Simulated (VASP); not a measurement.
# Ga3H (Fm-3m) in VASP: further runs

Runs on Ga3H. Level: PBE. Tasks: single point, relaxation of cell and atoms.

Everything below comes from runs of VASP 6.6.1. Logs are shortened: lines on timing, memory, paths and dates and some standing lists are left out, and cuts for length are marked.

**1. The cell of the first run**

The structure is cubic, space group Fm-3m (No. 225). Conventional cell: a = 6.083 Å, b = 6.083 Å, c = 6.083 Å, α = 90.00°, β = 90.00°, γ = 90.00°. Ga (site symmetry m-3m) has 8 Ga at 2.63 Å and 6 H at 3.04 Å within 3.5 Å. Ga (site symmetry -43m) has 10 Ga at 2.63 to 3.04 Å and 4 H at 2.63 Å within 3.5 Å. H (site symmetry m-3m) has 14 Ga at 2.63 to 3.04 Å within 3.5 Å.

The cell was generated, and may not be a known phase.

**2. Single point, PBE**

INCAR reads:

```
ALGO = Normal ; EDIFF = 1E-7
ENCUT = 520 ; GGA = PE
ISIF = 2 ; ISMEAR = 0
LASPH = True ; LCHARG = False
LREAL = False ; LWAVE = False
NBANDS = 28 ; NELM = 100
PREC = Accurate ; SIGMA = 0.1
```

KPOINTS reads:

```
k-points
0
Gamma
  6 6 6
```

POSCAR reads:

```
Ga3H
1.0
    0.0000000000      3.0416330000      3.0416330000
    3.0416330000      0.0000000000      3.0416330000
    3.0416330000      3.0416330000      0.0000000000
Ga H
3 1
Direct
    0.0000000000      0.0000000000      0.0000000000
    0.2500000000      0.2500000000      0.2500000000
    0.7500000000      0.7500000000      0.7500000000
    0.5000000000      0.5000000000      0.5000000000
```

Potentials or basis: VASP PAW PBE potentials, release 64 (Ga_d, H).

The run is started by

```bash
cat potpaw_PBE.64/Ga_d/POTCAR potpaw_PBE.64/H/POTCAR > POTCAR
mpirun -np 1 vasp_std > vasp.out
```

OUTCAR:

```text
EDIFF = 1E-7
   ENCUT = 520
   GGA = PE
   ISIF = 2
   ISMEAR = 0
   LASPH = True
   LREAL = False
   NELM = 100
   PREC = Accurate

 ion  position               nearest neighbor table
   1  0.000  0.000  0.000-   3 2.63   3 2.63   3 2.63   2 2.63   3 2.63   2 2.63   2 2.63   2 2.63

   2  0.250  0.250  0.250-   1 2.63   1 2.63   1 2.63   1 2.63
   3  0.750  0.750  0.750-   1 2.63   1 2.63   1 2.63   1 2.63
   4  0.500  0.500  0.500-

  LATTYP: Found a face centered cubic cell.
 ALAT       =     6.0832660000

  Lattice vectors:

 A1 = (   0.0000000000,   3.0416330000,   3.0416330000)
 A2 = (   3.0416330000,   0.0000000000,   3.0416330000)
 A3 = (   3.0416330000,   3.0416330000,   0.0000000000)

Analysis of symmetry for initial positions (statically):
=====================================================================
 Subroutine PRICEL returns:
 Original cell was already a primitive cell.

 Routine SETGRP: Setting up the symmetry group for a
 face centered cubic supercell.

 Subroutine GETGRP returns: Found 48 space group operations
 (whereof 48 operations were pure point group operations)
 out of a pool of 48 trial point group operations.

The static configuration has the point symmetry O_h .

Analysis of symmetry for dynamics (positions and initial velocities):
=====================================================================
 Subroutine PRICEL returns:
 Original cell was already a primitive cell.

 Routine SETGRP: Setting up the symmetry group for a
 face centered cubic supercell.

 Subroutine GETGRP returns: Found 48 space group operations
 (whereof 48 operations were pure point group operations)
 out of a pool of 48 trial point group operations.

The dynamic configuration has the point symmetry O_h .

 Subroutine INISYM returns: Found 48 space group operations
 (whereof 48 operations are pure point group operations),
 and found     1 'primitive' translations

----------------------------------------------------------------------------------------

                                     Primitive cell

  volume of cell :      56.2795

  direct lattice vectors                    reciprocal lattice vectors
     0.000000000  3.041633000  3.041633000    -0.164385381  0.164385381  0.164385381
     3.041633000  0.000000000  3.041633000     0.164385381 -0.164385381  0.164385381
     3.041633000  3.041633000  0.000000000     0.164385381  0.164385381 -0.164385381

  length of vectors
     4.301518640  4.301518640  4.301518640     0.284723832  0.284723832  0.284723832

  position of ions in fractional coordinates (direct lattice)
     0.000000000  0.000000000  0.000000000
     0.250000000  0.250000000  0.250000000
     0.750000000  0.750000000  0.750000000
     0.500000000  0.500000000  0.500000000

  ion indices of the primitive-cell ions
   primitive index   ion index
                 1           1
                 2           2
                 3           3
                 4           4

----------------------------------------------------------------------------------------

 KPOINTS: k-points

Automatic generation of k-mesh.
 Grid dimensions read from file:
 generate k-points for:    6    6    6

 Generating k-lattice:

  Cartesian coordinates                     Fractional coordinates (reciprocal lattice)
    -0.027397564  0.027397564  0.027397564     0.166666667  0.000000000  0.000000000
     0.027397564 -0.027397564  0.027397564     0.000000000  0.166666667  0.000000000
     0.027397564  0.027397564 -0.027397564     0.000000000  0.000000000  0.166666667

  Length of vectors
     0.047453972  0.047453972  0.047453972

  Shift w.r.t. Gamma in fractional coordinates (k-lattice)
     0.000000000  0.000000000  0.000000000

 Subroutine IBZKPT returns following result:
 ===========================================

 Found     16 irreducible k-points:

 Following reciprocal coordinates:
            Coordinates               Weight
  0.000000  0.000000  0.000000      1.000000
  0.166667  0.000000  0.000000      8.000000
  0.333333  0.000000  0.000000      8.000000
  0.500000  0.000000  0.000000      4.000000
  0.166667  0.166667  0.000000      6.000000
  0.333333  0.166667  0.000000     24.000000
[... 8 lines left out ...]
 -0.333333  0.333333  0.166667     24.000000
 -0.333333  0.500000  0.166667     12.000000
   k-points           NKPTS =     16   k-points in BZ     NKDIM =     16   number of bands    NBANDS=     28
   number of dos      NEDOS =    301   number of ions     NIONS =      4
   total plane-waves  NPLWV =  32768
   dimension x,y,z NGX =    32 NGY =   32 NGZ =   32
   dimension x,y,z NGXF=    64 NGYF=   64 NGZF=   64
   ions per type =               3   1
   NGX,Y,Z   is equivalent  to a cutoff of  12.37, 12.37, 12.37 a.u.
   NGXF,Y,Z  is equivalent  to a cutoff of  24.73, 24.73, 24.73 a.u.
 SYSTEM =  unknown system
   PREC   = accura    normal or accurate (medium, high low for compatibility)
   ISTART =      0    job   : 0-new  1-cont  2-samecut
   ICHARG =      2    charge: 1-file 2-atom 10-const
   ISPIN  =      1    spin polarized calculation?
   LNONCOLLINEAR =      F non collinear calculations
   LSORBIT =      F    spin-orbit coupling
   LASPH  =      T    aspherical Exc in radial PAW
   ENCUT  =  520.0 eV  38.22 Ry    6.18 a.u.   8.00  8.00  8.00*2*pi/ulx,y,z
   NELM   =    100;   NELMIN=  2; NELMDL= -5     # of ELM steps
   EDIFF  = 0.1E-06   stopping-criterion for ELM
   LREAL  =      F    real-space projection
   EDIFFG = 0.1E-05   stopping-criterion for IOM
   NSW    =      0    number of steps for IOM
   IBRION =     -1    ionic relax: 0-MD 1-quasi-New 2-CG
   NFREE  =      0    steps in history (QN), initial steepest desc. (CG)
   ISIF   =      2    stress and relaxation
   ISYM   =      2    0-nonsym 1-usesym 2-fastsym
   POTIM  = 0.5000    time-step for ionic-motion
   TEBEG  =    0.0;   TEEND  =   0.0 temperature during run
   PSTRESS=    0.0 pullay stress
   NELECT =      40.0000    total number of electrons
   NUPDOWN=      -1.0000    fix difference up-down
   EMIN   =  10.00;   EMAX   =-10.00  energy-range for DOS
   EFERMI =   0.00;   METHOD = LEGACY
   ISMEAR =     0;   SIGMA  =   0.10  broadening in eV -4-tet -1-fermi 0-gaus
   EFERMI_NEDOS =   21; number of points for ismear=-14 and -15
   IALGO  =     38    algorithm
   IMIX   =      4    mixing-type and parameters
     AMIX     =   0.40;   BMIX     =  1.00
     AMIX_MAG =   1.60;   BMIX_MAG =  1.00
  volume/ion in A,a.u.               =      14.07        94.95
  Fermi-wavevector in a.u.,A,eV,Ry     =   1.460981  2.760855 29.041182  2.134467
  Thomas-Fermi vector in A             =   2.577367
   LORBIT       =      0    0 simple, 1 ext, 2 COOP (PROOUT), +10 PAW based schemes
   GGA     = PE    functional components
   LHFCALC =     F    Hartree Fock is set to
   AEXX    =    0.0000 exact exchange contribution
   IVDW    =     0    specifies the selected vdW correction
   LEPSILON=     F    determine dielectric tensor
   LRPA    =     F    only Hartree local field effects (RPA)
 non-spin polarized calculation
 Gauss-broadening in eV      SIGMA  =   0.10
  energy-cutoff  :      520.00
  volume of cell :       56.28
 maximum number of plane-waves:      1527
   NGX = 15   NGY = 15   NGZ = 15

 number of electron      39.9999954 magnetization

 Free energy of the ion-electron system (eV)
  ---------------------------------------------------
  ext. energy  EPLUGINS =         0.00000000
  ---------------------------------------------------
  free energy    TOTEN  =       -10.48026738 eV

  energy without entropy =      -10.46508813  energy(sigma->0) =      -10.47267775

 E-fermi :   5.6250     XC(G=0): -11.2675

 val. band max:        5.5348026904   @ k =   0.3333   0.0000   0.0000
 cond. band min:       5.6405746998   @ k =   0.1667   0.0000   0.0000
 fundamental gap:      0.1057720093
 Fermi energy:         5.6250060203

 k-point     1 :       0.0000    0.0000    0.0000
  band No.  band energies     occupation
      1      -9.5682      2.00000
      2      -9.5682      2.00000
      3      -9.4980      2.00000
      4      -9.4980      2.00000
      5      -9.4980      2.00000
      6      -9.3541      2.00000
[... 20 lines left out ...]
     27      11.1436      0.00000
     28      11.1436      0.00000

 k-point     2 :       0.1667    0.0000    0.0000
  band No.  band energies     occupation
      1      -9.5418      2.00000
      2      -9.5418      2.00000
      3      -9.5217      2.00000
      4      -9.5179      2.00000
      5      -9.5179      2.00000
      6      -9.3312      2.00000
[... 20 lines left out ...]
     27      11.3012      0.00000
     28      13.0044      0.00000

 k-point     3 :       0.3333    0.0000    0.0000
  band No.  band energies     occupation
      1      -9.5492      2.00000
      2      -9.5492      2.00000
      3      -9.5291      2.00000
      4      -9.4750      2.00000
      5      -9.4750      2.00000
      6      -9.2920      2.00000
[... 20 lines left out ...]
     27      14.9692      0.00000
     28      15.7440      0.00000

 k-point     4 :       0.5000    0.0000    0.0000
  band No.  band energies     occupation
      1      -9.5624      2.00000
      2      -9.5624      2.00000
      3      -9.5170      2.00000
      4      -9.4262      2.00000
      5      -9.4262      2.00000
      6      -9.2736      2.00000
[... 330 lines left out ...]
     27      14.3261      0.00000
     28      16.7868      0.00000

 k-point    15 :      -0.3333    0.3333    0.1667
  band No.  band energies     occupation
      1      -9.5673      2.00000
      2      -9.5627      2.00000
      3      -9.5418      2.00000
      4      -9.4450      2.00000
      5      -9.4047      2.00000
      6      -9.3211      2.00000
[... 20 lines left out ...]
     27      15.5180      0.00000
     28      16.3792      0.00000

 k-point    16 :      -0.3333    0.5000    0.1667
  band No.  band energies     occupation
      1      -9.5666      2.00000
      2      -9.5632      2.00000
      3      -9.5516      2.00000
      4      -9.4779      2.00000
      5      -9.3701      2.00000
      6      -9.3400      2.00000
[... 20 lines left out ...]
     27      15.3051      0.00000
     28      15.6345      0.00000

------------------------ aborting loop because EDIFF is reached ----------------------------------------

  FORCE on cell =-STRESS in cart. coord.  units (eV):
  Direction    XX          YY          ZZ          XY          YZ          ZX
  --------------------------------------------------------------------------------------
  -------------------------------------------------------------------------------------
  Total        2.2868595      2.2868595      2.2868595      0.0000000      0.0000000      0.0000000
  in kB       65.1027947     65.1027947     65.1027947      0.0000000      0.0000000      0.0000000
  external PRESSURE =      65.1027947 kB  Pullay stress =       0.0000000 kB

 VOLUME and BASIS-vectors are now :
 -----------------------------------------------------------------------------
  energy-cutoff  :      520.00
  volume of cell :       56.28
      direct lattice vectors                 reciprocal lattice vectors
     0.000000000  3.041633000  3.041633000    -0.164385381  0.164385381  0.164385381
     3.041633000  0.000000000  3.041633000     0.164385381 -0.164385381  0.164385381
     3.041633000  3.041633000  0.000000000     0.164385381  0.164385381 -0.164385381

 POSITION                                       TOTAL-FORCE (eV/Angst)
 -----------------------------------------------------------------------------------
      0.00000      0.00000      0.00000         0.000000      0.000000      0.000000
      1.52082      1.52082      1.52082        -0.000000     -0.000000     -0.000000
      4.56245      4.56245      4.56245         0.000000      0.000000      0.000000
      3.04163      3.04163      3.04163         0.000000      0.000000      0.000000
 -----------------------------------------------------------------------------------
    total drift:                                0.000000     -0.000000      0.000000

  FREE ENERGIE OF THE ION-ELECTRON SYSTEM (eV)
  ---------------------------------------------------
  free  energy   TOTEN  =       -10.4802673761 eV

  energy  without entropy=      -10.4650881336  energy(sigma->0) =      -10.47267775
```

Wall time 45 s (1 thread of Intel Xeon 8259CL, shared host); peak memory 0.18 GiB.

Results:

```yaml
Free_energy: -10.4803 eV
Pressure: 6.5 GPa
Band_gap_on_the_k_mesh: zero (bands 20 and 21 overlap by 3.49 eV)
```

Levels at points of the mesh, in eV from the Fermi level:
| k point | band 16 | band 17 | band 18 | band 19 | band 20 | band 21 | band 22 | band 23 | band 24 | band 25 |
| --- | --- | --- | --- | --- | --- | --- | --- | --- | --- | --- |
| (0.00, 0.00, 0.00) | -11.65 | -0.64 | -0.34 | 0.78 | 0.78 | 0.78 | 1.38 | 1.38 | 1.38 | 3.80 |
| (0.50, 0.00, 0.00) | -8.86 | -8.09 | -0.95 | -0.88 | -0.69 | -0.69 | 1.41 | 1.41 | 5.54 | 8.43 |
| (0.50, 0.50, 0.00) | -7.57 | -7.48 | -3.63 | -3.10 | -3.10 | -2.71 | 6.61 | 7.69 | 7.69 | 9.38 |

Caveat: the cell stands under pressure.

**3. Single point, PBE**

This run uses another cell than the first one, of 15.46 Å³/atom.

INCAR reads:

```
SYSTEM = Ga3H
PREC = Accurate
ENCUT = 520
EDIFF = 1E-6
ISMEAR = 0
SIGMA = 0.1
LREAL = .False.
LASPH = .True.
NELM = 60
ALGO = Normal
ISIF = 2
LWAVE = .False.
LCHARG = .True.
GGA = PE
LELF = .True.
LVHAR = .True.
NBANDS = 28
```

KPOINTS reads:

```
regular mesh
0
Gamma
  6 6 6
  0 0 0
```

POSCAR reads:

```
Ga3H
1.0
    0.0000000000      3.1387845453      3.1387845453
    3.1387845453      0.0000000000      3.1387845453
    3.1387845453      3.1387845453      0.0000000000
Ga H
3 1
Direct
    0.0000000000      0.0000000000      0.0000000000
    0.2500000000      0.2500000000      0.2500000000
    0.7500000000      0.7500000000      0.7500000000
    0.5000000000      0.5000000000      0.5000000000
```

Potentials or basis: VASP PAW PBE potentials, release 64 (Ga_d, H).

The run is started by

```bash
cat potpaw_PBE.64/Ga_d/POTCAR potpaw_PBE.64/H/POTCAR > POTCAR
mpirun -np 1 vasp_std > vasp.out
```

Wall time 68 s (1 thread of Intel Xeon 8259CL, shared host); peak memory 0.21 GiB.

It converged, with:

```yaml
Free_energy: -10.5901 eV
Pressure: 0.2 GPa
Band_gap_on_the_k_mesh: zero (bands 20 and 21 overlap by 3.37 eV)
```

Levels at points of the mesh, in eV from the Fermi level:
```tsv
k point	band 16	band 17	band 18	band 19	band 20	band 21	band 22	band 23	band 24	band 25
(0.00, 0.00, 0.00)	-10.96	-0.90	-0.76	0.79	0.79	0.79	1.31	1.31	1.31	2.90
(0.50, 0.00, 0.00)	-8.43	-7.60	-1.36	-0.94	-0.59	-0.59	1.41	1.41	4.92	7.58
(0.50, 0.50, 0.00)	-7.22	-7.08	-3.75	-2.79	-2.79	-2.58	5.99	7.10	7.10	8.37
```

**4. Relaxation of cell and atoms, PBE**

INCAR reads:

```
PREC = Accurate ; ENCUT = 600
EDIFF = 1E-7 ; ISMEAR = 0
SIGMA = 0.1 ; LREAL = False
LASPH = True ; NELM = 80
ALGO = Normal ; ISIF = 3
LWAVE = False ; LCHARG = False
GGA = PE ; IBRION = 2
NSW = 90 ; EDIFFG = -0.04
```

KPOINTS reads:

```
Automatic mesh
0
Gamma
  6 6 6
```

POSCAR reads:

```
Ga3H
1.0
    0.0000000000      3.0416330000      3.0416330000
    3.0416330000      0.0000000000      3.0416330000
    3.0416330000      3.0416330000      0.0000000000
Ga H
3 1
Direct
    0.0000000000      0.0000000000      0.0000000000
    0.2500000000      0.2500000000      0.2500000000
    0.7500000000      0.7500000000      0.7500000000
    0.5000000000      0.5000000000      0.5000000000
```

The run is started by

```bash
cat potpaw_PBE.64/Ga_d/POTCAR potpaw_PBE.64/H/POTCAR > POTCAR
mpirun -np 1 vasp_std > vasp.out
```

It took 2.7 min on 1 thread of Intel Xeon 8259CL, shared host; peak memory 0.22 GiB.

The run converged. Its results:

| Quantity | Value |
| --- | --- |
| Free energy | -10.5883 eV |
| Relaxed volume | 15.53 Å³/atom |
| Relaxed cell | a = 4.446 Å, b = 4.446 Å, c = 4.446 Å, α = 60.00°, β = 60.00°, γ = 60.00° |
| Space group after relaxing (to 0.1 Å) | Fm-3m (No. 225) |
| Energy gained by relaxing | 27.0 meV/atom |
| Ionic steps | 3 |
| Pressure after relaxing | 0.0 GPa |
| Band gap on the k mesh | zero (bands 20 and 21 overlap by 3.37 eV) |

Step by step:
```
step  energy change (eV)  largest force (eV/Å)  pressure (GPa)  volume (Å³)
   1              0.0000                0.0000            6.51        56.28
   2             -0.1053                0.0000            0.91        61.07
   3             -0.1082                0.0000            0.03        62.14
```

Final structure:
```
Ga H
1.0
     0.00000    3.14371    3.14371
     3.14371    0.00000    3.14371
     3.14371    3.14371    0.00000
Ga H
3 1
Direct
  0.00000 0.00000 0.00000
  0.25000 0.25000 0.25000
  0.75000 0.75000 0.75000
  0.50000 0.50000 0.50000
```

Levels at points of the mesh, in eV from the Fermi level:
```tsv
k point	band 16	band 17	band 18	band 19	band 20	band 21	band 22	band 23	band 24
(0.00, 0.00, 0.00)	-10.93	-0.92	-0.76	0.79	0.79	0.79	1.30	1.30	1.30
(0.50, 0.00, 0.00)	-8.41	-7.57	-1.38	-0.94	-0.59	-0.59	1.41	1.41	4.89
(0.50, 0.50, 0.00)	-7.20	-7.06	-3.76	-2.78	-2.78	-2.58	5.96	7.08	7.08
```

(Continued in part 2 of 2.)

The gap in the log of VASP goes by the Fermi energy; the results here count the filled bands.